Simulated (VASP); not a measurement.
# SmAl2F (Immm) in VASP: single point with PBE

Aim: the single point of SmAl2F with PBE.

All numbers are computed with VASP 6.6.1; they aren't measurements. Logs are shortened: lines on timing, memory, paths and dates and some standing lists are left out, and cuts for length are marked.

## Step 1: The cell of the first run

The typed cell holds 4 atoms: a = 5.121 Å, b = 5.121 Å, c = 5.121 Å, α = 102.06°, β = 102.05°, γ = 125.61°.

The cell was generated, and may not be a known phase.

## Step 2: Single point, PBE

The input, INCAR:

```
ALGO = Normal
EDIFF = 1E-6
ENCUT = 600
GGA = PE
GGA_COMPAT = F
ISIF = 2
ISMEAR = 0
LASPH = T
LCHARG = F
LMAXMIX = 6
LREAL = F
LWAVE = F
NBANDS = 22
NELM = 200
PREC = Accurate
SIGMA = 0.2
```

The input, KPOINTS:

```
k-points
0
Gamma
  5 5 5
```

The input, POSCAR:

```
SmAl2F
1.0
   -3.2204105178      3.2208930873      2.3403452661
    3.2204105178     -3.2208930873      2.3403452661
    3.2204105178      3.2208930873     -2.3403452661
Sm Al F
1 2 1
Direct
    0.5000000000      0.0000000000      0.5000000000
    0.7499986629      0.7499986629      0.0000000000
    0.2500013371      0.2500013371      0.0000000000
    0.0000000000      0.5000000000      0.5000000000
```

Potentials or basis: VASP PAW PBE potentials, release 64 (Sm, Al, F).

Command:

```console
cat potpaw_PBE.64/Sm/POTCAR potpaw_PBE.64/Al/POTCAR potpaw_PBE.64/F/POTCAR > POTCAR
mpirun -np 1 vasp_std > vasp.out
```

OUTCAR:

```text
EDIFF = 1E-6
   ENCUT = 600
   GGA = PE
   ISIF = 2
   ISMEAR = 0
   LASPH = T
   LREAL = F
   NELM = 200
   PREC = Accurate

 ion  position               nearest neighbor table
   1  0.500  0.000  0.500-   4 2.34   4 2.34   2 3.43   2 3.43   3 3.43   3 3.43   2 3.43   3 3.43
                             3 3.43   2 3.43
   2  0.750  0.750  0.000-   3 2.34   3 2.34   1 3.43   1 3.43   1 3.43   1 3.43
   3  0.250  0.250  0.000-   2 2.34   2 2.34   1 3.43   1 3.43   1 3.43   1 3.43
   4  0.000  0.500  0.500-   1 2.34   1 2.34

  LATTYP: Found a body centered orthorhombic cell.
 ALAT       =     4.6806905322
 B/A-ratio  =     1.3760407767
 C/A-ratio  =     1.3762469726

  Lattice vectors:

 A1 = (   3.2204105178,  -3.2208930873,   2.3403452661)
 A2 = (  -3.2204105178,  -3.2208930873,  -2.3403452661)
 A3 = (   3.2204105178,   3.2208930873,  -2.3403452661)

Analysis of symmetry for initial positions (statically):
=====================================================================
 Subroutine PRICEL returns:
 Original cell was already a primitive cell.

 Routine SETGRP: Setting up the symmetry group for a
 body centered orthorhombic supercell.

 Subroutine GETGRP returns: Found  8 space group operations
 (whereof  8 operations were pure point group operations)
 out of a pool of  8 trial point group operations.

The static configuration has the point symmetry D_2h.

Analysis of symmetry for dynamics (positions and initial velocities):
=====================================================================
 Subroutine PRICEL returns:
 Original cell was already a primitive cell.

 Routine SETGRP: Setting up the symmetry group for a
 body centered orthorhombic supercell.

 Subroutine GETGRP returns: Found  8 space group operations
 (whereof  8 operations were pure point group operations)
 out of a pool of  8 trial point group operations.

The dynamic configuration has the point symmetry D_2h.

 Subroutine INISYM returns: Found  8 space group operations
 (whereof  8 operations are pure point group operations),
 and found     1 'primitive' translations

----------------------------------------------------------------------------------------

                                     Primitive cell

  volume of cell :      97.1018

  direct lattice vectors                    reciprocal lattice vectors
    -3.220410518  3.220893087  2.340345266     0.000000000  0.155236447  0.213643691
     3.220410518 -3.220893087  2.340345266     0.155259709  0.000000000  0.213643691
     3.220410518  3.220893087 -2.340345266     0.155259709  0.155236447  0.000000000

  length of vectors
     5.120782377  5.120782377  5.120782377     0.264087071  0.264100746  0.219553938

  position of ions in fractional coordinates (direct lattice)
     0.500000000  0.000000000  0.500000000
     0.749998663  0.749998663  0.000000000
     0.250001337  0.250001337  0.000000000
     0.000000000  0.500000000  0.500000000

  ion indices of the primitive-cell ions
   primitive index   ion index
                 1           1
                 2           2
                 3           3
                 4           4

----------------------------------------------------------------------------------------

 KPOINTS: k-points

Automatic generation of k-mesh.
 Grid dimensions read from file:
 generate k-points for:    5    5    5

 Generating k-lattice:

  Cartesian coordinates                     Fractional coordinates (reciprocal lattice)
     0.000000000  0.031047289  0.042728738     0.200000000  0.000000000  0.000000000
     0.031051942  0.000000000  0.042728738     0.000000000  0.200000000  0.000000000
     0.031051942  0.031047289  0.000000000     0.000000000  0.000000000  0.200000000

  Length of vectors
     0.052817414  0.052820149  0.043910788

  Shift w.r.t. Gamma in fractional coordinates (k-lattice)
     0.000000000  0.000000000  0.000000000

 Subroutine IBZKPT returns following result:
 ===========================================

 Found     27 irreducible k-points:

 Following reciprocal coordinates:
            Coordinates               Weight
  0.000000  0.000000  0.000000      1.000000
  0.200000  0.000000 -0.000000      4.000000
  0.400000  0.000000  0.000000      4.000000
  0.000000  0.200000  0.000000      4.000000
  0.200000  0.200000  0.000000      8.000000
  0.400000  0.200000  0.000000      8.000000
[... 16 lines left out ...]
 -0.400000 -0.200000  0.200000      4.000000
 -0.200000 -0.200000  0.200000      2.000000
 [... further k-points ...]
   k-points           NKPTS =     27   k-points in BZ     NKDIM =     27   number of bands    NBANDS=     22
   number of dos      NEDOS =    301   number of ions     NIONS =      4
   total plane-waves  NPLWV =  74088
   dimension x,y,z NGX =    42 NGY =   42 NGZ =   42
   dimension x,y,z NGXF=    84 NGYF=   84 NGZF=   84
   ions per type =               1   2   1
   NGX,Y,Z   is equivalent  to a cutoff of  13.64, 13.64, 13.64 a.u.
   NGXF,Y,Z  is equivalent  to a cutoff of  27.27, 27.27, 27.27 a.u.
 SYSTEM =  unknown system
   PREC   = accura    normal or accurate (medium, high low for compatibility)
   ISTART =      0    job   : 0-new  1-cont  2-samecut
   ICHARG =      2    charge: 1-file 2-atom 10-const
   ISPIN  =      1    spin polarized calculation?
   LNONCOLLINEAR =      F non collinear calculations
   LSORBIT =      F    spin-orbit coupling
   LASPH  =      T    aspherical Exc in radial PAW
   ENCUT  =  600.0 eV  44.10 Ry    6.64 a.u.  10.23 10.23 10.23*2*pi/ulx,y,z
   NELM   =    200;   NELMIN=  2; NELMDL= -5     # of ELM steps
   EDIFF  = 0.1E-05   stopping-criterion for ELM
   LREAL  =      F    real-space projection
   EDIFFG = 0.1E-04   stopping-criterion for IOM
   NSW    =      0    number of steps for IOM
   IBRION =     -1    ionic relax: 0-MD 1-quasi-New 2-CG
   NFREE  =      0    steps in history (QN), initial steepest desc. (CG)
   ISIF   =      2    stress and relaxation
   ISYM   =      2    0-nonsym 1-usesym 2-fastsym
   POTIM  = 0.5000    time-step for ionic-motion
   TEBEG  =    0.0;   TEEND  =   0.0 temperature during run
   PSTRESS=    0.0 pullay stress
   NELECT =      29.0000    total number of electrons
   NUPDOWN=      -1.0000    fix difference up-down
   EMIN   =  10.00;   EMAX   =-10.00  energy-range for DOS
   EFERMI =   0.00;   METHOD = LEGACY
   ISMEAR =     0;   SIGMA  =   0.20  broadening in eV -4-tet -1-fermi 0-gaus
   EFERMI_NEDOS =   21; number of points for ismear=-14 and -15
   IALGO  =     38    algorithm
   IMIX   =      4    mixing-type and parameters
     AMIX     =   0.40;   BMIX     =  1.00
     AMIX_MAG =   1.60;   BMIX_MAG =  1.00
  volume/ion in A,a.u.               =      24.28       163.82
  Fermi-wavevector in a.u.,A,eV,Ry     =   1.094288  2.067905 16.292520  1.197466
  Thomas-Fermi vector in A             =   2.230590
   LORBIT       =      0    0 simple, 1 ext, 2 COOP (PROOUT), +10 PAW based schemes
   GGA     = PE    functional components
   LHFCALC =     F    Hartree Fock is set to
   AEXX    =    0.0000 exact exchange contribution
   IVDW    =     0    specifies the selected vdW correction
   LEPSILON=     F    determine dielectric tensor
   LRPA    =     F    only Hartree local field effects (RPA)
 non-spin polarized calculation
 Gauss-broadening in eV      SIGMA  =   0.20
  energy-cutoff  :      600.00
  volume of cell :       97.10
 maximum number of plane-waves:      3260
 NGX is ok and might be reduce to    42

 number of electron      29.0000003 magnetization

 Free energy of the ion-electron system (eV)
  ---------------------------------------------------
  ext. energy  EPLUGINS =         0.00000000
  ---------------------------------------------------
  free energy    TOTEN  =       -17.16529326 eV

  energy without entropy =      -16.52344584  energy(sigma->0) =      -16.84436955

 E-fermi :   2.9919     XC(G=0):  -8.9151

 val. band max:        2.9896075652   @ k =   0.4000   0.2000   0.0000
 cond. band min:       2.9922979767   @ k =   0.4000   0.4000   0.0000
 fundamental gap:      0.0026904114
 Fermi energy:         2.9918555557

 k-point     1 :       0.0000    0.0000    0.0000
  band No.  band energies     occupation
      1     -36.6531      2.00000
      2     -20.6970      2.00000
      3     -16.4751      2.00000
      4     -16.3499      2.00000
      5     -16.3498      2.00000
      6      -4.1356      2.00000
[... 14 lines left out ...]
     21       4.5376      0.00000
     22       4.5380      0.00000

 k-point     2 :       0.2000    0.0000   -0.0000
  band No.  band energies     occupation
      1     -36.6508      2.00000
      2     -20.8475      2.00000
      3     -16.3516      2.00000
      4     -16.3507      2.00000
      5     -16.1774      2.00000
      6      -3.8231      2.00000
[... 14 lines left out ...]
     21       4.3532      0.00000
     22       4.8803      0.00000

 k-point     3 :       0.4000    0.0000    0.0000
  band No.  band energies     occupation
      1     -36.6471      2.00000
      2     -21.0621      2.00000
      3     -16.3544      2.00000
      4     -16.3521      2.00000
      5     -15.7081      2.00000
      6      -3.3460      2.00000
[... 14 lines left out ...]
     21       4.1770      0.00000
     22       6.2285      0.00000

 k-point     4 :       0.0000    0.2000    0.0000
  band No.  band energies     occupation
      1     -36.6508      2.00000
      2     -20.8475      2.00000
      3     -16.3517      2.00000
      4     -16.3507      2.00000
      5     -16.1774      2.00000
      6      -3.8231      2.00000
[... 14 lines left out ...]
     21       4.3532      0.00000
     22       4.8807      0.00000

 k-point     5 :       0.2000    0.2000    0.0000
  band No.  band energies     occupation
      1     -36.6471      2.00000
      2     -21.0622      2.00000
      3     -16.3535      2.00000
      4     -16.3499      2.00000
      5     -15.7076      2.00000
      6      -3.3653      2.00000
[... 14 lines left out ...]
     21       4.3488      0.00000
     22       5.5398      0.00000

 k-point     6 :       0.4000    0.2000    0.0000
  band No.  band energies     occupation
      1     -36.6470      2.00000
      2     -21.0620      2.00000
      3     -16.3586      2.00000
      4     -16.3526      2.00000
      5     -15.7090      2.00000
      6      -3.2952      2.00000
[... 14 lines left out ...]
     21       4.8465      0.00000
     22       6.3453      0.00000

 k-point     7 :      -0.4000    0.2000    0.0000
  band No.  band energies     occupation
      1     -36.6506      2.00000
      2     -20.8472      2.00000
      3     -16.3652      2.00000
      4     -16.3498      2.00000
      5     -16.1795      2.00000
      6      -3.6381      2.00000
[... 324 lines left out ...]
      6      -3.2913      2.00000
[... 14 lines left out ...]
     21       4.8641      0.00000
     22       6.0438      0.00000

 k-point    21 :       0.2000   -0.2000    0.2000
  band No.  band energies     occupation
      1     -36.6528      2.00000
      2     -20.6966      2.00000
      3     -16.4784      2.00000
      4     -16.3602      2.00000
      5     -16.3577      2.00000
      6      -3.8895      2.00000
[... 14 lines left out ...]
     21       4.9069      0.00000
     22       5.6532      0.00000

 k-point    22 :       0.4000   -0.2000    0.2000
  band No.  band energies     occupation
      1     -36.6503      2.00000
      2     -20.8471      2.00000
      3     -16.3635      2.00000
      4     -16.3610      2.00000
      5     -16.1818      2.00000
      6      -3.4739      2.00000
[... 14 lines left out ...]
     21       5.0048      0.00000
     22       5.8286      0.00000

 k-point    23 :      -0.4000   -0.2000    0.2000
  band No.  band energies     occupation
      1     -36.6469      2.00000
      2     -21.0620      2.00000
      3     -16.3569      2.00000
      4     -16.3561      2.00000
      5     -15.7100      2.00000
      6      -3.2914      2.00000
[... 14 lines left out ...]
     21       4.8644      0.00000
     22       6.0431      0.00000

 k-point    24 :      -0.2000   -0.2000    0.2000
  band No.  band energies     occupation
      1     -36.6472      2.00000
      2     -21.0622      2.00000
      3     -16.3497      2.00000
      4     -16.3497      2.00000
      5     -15.7071      2.00000
      6      -3.3983      2.00000
[... 14 lines left out ...]
     21       4.5434      0.00000
     22       4.5435      0.00000

 [... further k-points ...]

------------------------ aborting loop because EDIFF is reached ----------------------------------------

  FORCE on cell =-STRESS in cart. coord.  units (eV):
  Direction    XX          YY          ZZ          XY          YZ          ZX
  --------------------------------------------------------------------------------------
  -------------------------------------------------------------------------------------
  Total        0.4150406      0.4098180      1.0615317      0.0000000      0.0000000      0.0000000
  in kB        6.8481565      6.7619843     17.5152396      0.0000000      0.0000000      0.0000000
  external PRESSURE =      10.3751268 kB  Pullay stress =       0.0000000 kB

 VOLUME and BASIS-vectors are now :
 -----------------------------------------------------------------------------
  energy-cutoff  :      600.00
  volume of cell :       97.10
      direct lattice vectors                 reciprocal lattice vectors
    -3.220410518  3.220893087  2.340345266     0.000000000  0.155236447  0.213643691
     3.220410518 -3.220893087  2.340345266     0.155259709  0.000000000  0.213643691
     3.220410518  3.220893087 -2.340345266     0.155259709  0.155236447  0.000000000

 POSITION                                       TOTAL-FORCE (eV/Angst)
 -----------------------------------------------------------------------------------
      0.00000      3.22089      0.00000         0.000000     -0.000000     -0.000000
      0.00000      0.00000      3.51051        -0.000000      0.000000     -0.000013
      0.00000      0.00000      1.17018         0.000000     -0.000000      0.000013
      3.22041      0.00000      0.00000         0.000000     -0.000000     -0.000000
 -----------------------------------------------------------------------------------
    total drift:                               -0.000000     -0.000000      0.000000

  FREE ENERGIE OF THE ION-ELECTRON SYSTEM (eV)
  ---------------------------------------------------
  free  energy   TOTEN  =       -17.1652932554 eV

  energy  without entropy=      -16.5234458421  energy(sigma->0) =      -16.84436955
```

Wall time 7.7 min (1 thread of Intel Xeon 8481C, shared host); peak memory 0.32 GiB.

Results:

```yaml
Free_energy: -17.1653 eV
Pressure: 1.0 GPa
Band_gap_on_the_k_mesh: zero (an odd number of electrons rules out a gap without spin polarisation)
```

Caveat: spin-orbit coupling is left out, which moves the levels of the heavy elements; the run has no spin polarisation; semilocal functionals describe open f shells poorly, which spoils levels, moments and volumes. With open d or f shells a metallic result of PBE can be an artefact of self-interaction; +U or a hybrid may open a gap.
